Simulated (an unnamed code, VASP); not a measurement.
# One calculation of Pt4F, two programs

Contents of INCAR:

```
  PREC = Accurate
  ENCUT = 600
  EDIFF = 1E-6
  ISMEAR = 0
  SIGMA = 0.0101
  LREAL = False
  LASPH = True
  NELM = 120
  ALGO = Normal
  ISIF = 2
  LWAVE = False
  LCHARG = True
  GGA = PE
  LELF = True
  LVHAR = True
  NBANDS = 32
  GGA_COMPAT = False
```

KPOINTS

```
Automatic mesh
0
Gamma
  8 8 8
```

Contents of POSCAR:

```
Pt4F
1.0
    0.0000000000      0.0000000000      3.8252940000
    3.0845670000     -3.0845670000      1.9126470000
    3.0845670000      3.0845670000     -1.9126470000
Pt F
4 1
Direct
    0.4000000000      0.8000000000      0.6000000000
    0.2000000000      0.4000000000      0.8000000000
    0.6000000000      0.2000000000      0.4000000000
    0.8000000000      0.6000000000      0.2000000000
    0.0000000000      0.0000000000      0.0000000000
```

Input for the unnamed code:

```yaml
crystal:
  lattice:
    - [0.0, 0.0, 3.825294]
    - [3.084567, -3.084567, 1.912647]
    - [3.084567, 3.084567, -1.912647]
  atoms:
    - { symbol: Pt, position: [0.4, 0.8, 0.6] }
    - { symbol: Pt, position: [0.2, 0.4, 0.8] }
    - { symbol: Pt, position: [0.6, 0.2, 0.4] }
    - { symbol: Pt, position: [0.8, 0.6, 0.2] }
    - { symbol: F, position: [0.0, 0.0, 0.0] }
  symmetry: { tolerance: 0.0003 }
kpoints:
  mp_grid: { grid: [8, 8, 8], shift: [0, 0, 0] }
  band_path:
    path:
      - [0.0, 0.0, 0.0]
      - [0.0, 0.0, 0.5]
      - [0.0, 0.5, 0.5]
      - [0.0, 0.0, 0.0]
      - [0.69224331, 0.34612166, -0.34612166]
      - [0.30775669, 0.65387834, 0.34612166]
      - [0.0, 0.5, 0.5]
      - [0.0, 0.0, 0.5]
      - [0.5, 0.25, 0.25]
      - [0.5, 0.5, 0.0]
      - [0.0, 0.0, 0.0]
    npoints: 14
magnetization:
  spin_polarized: false
scf:
  occupations: { method: gaussian, width: 0.0101 }
  lower_state_search: "off"
  max_iter: 200
hamiltonian:
  pseudopotentials: { kind: paw }
  xc: pbe
basis:
  ecutwfc: 420
  fft_grid_basis: typed
output:
  forces: true
  stress: true
  eigenvalues: true
  bader: true
  populations: true
  elf: true
  write_potential: true
  volumetric_format: npy
  dos:
    e_range: [-12, 8]
    de: 0.05
    projected: { site_lists: { F: [F], Pt: [Pt] } }
  write_density: true
checkpoint:
  read: saved_state
```

Alike in both runs: task single point; functional PBE; k mesh 8 × 8 × 8; occupations gaussian, width 0.0101 eV; no spin polarisation.

```csv
,VASP,unnamed code
version,VASP 6.6.1,unnamed code
potentials or method,"VASP PAW PBE potentials, release 64 (Pt, F)",PAW plane waves
plane-wave cutoff (eV),600,420
valence electrons in the cell,47,79
```

The unnamed code gave:

```
pressure (GPa)                                                : 3.7
traceless stress, the component that is largest in VASP (GPa) : 0.96
rms of the force components (eV/Å)                            : 0.172
```

**Question.** Estimate VASP's values.

**Answer.** Pressure (GPa): 3.2; traceless stress, the component that is largest in VASP (GPa): 0.92; rms of the force components (eV/Å): 0.168.

Atom by atom the forces differ by 0.005 eV/Å (rms over components). With one functional, cell and mesh, what is left measures potentials, basis and numerics. VASP's potentials hold 47 valence electrons a cell and the unnamed code's 79, so a difference there can come from the potentials and not from the codes.

Spin-orbit coupling is off throughout.

How long it took:

- unnamed code: 69 s of wall time on 1 thread of an Arm Neoverse V1, started by `dft run input.yaml --threads 1 --pin off --max-ram 2560MiB --backend cpu --events-out ev --progress --plain --runs-dir out`.

Each run was timed once on a host shared with other jobs, which can slow it. A run may also have computed things that aren't shown. The unnamed code was a development build. These times show the scale of the cost.
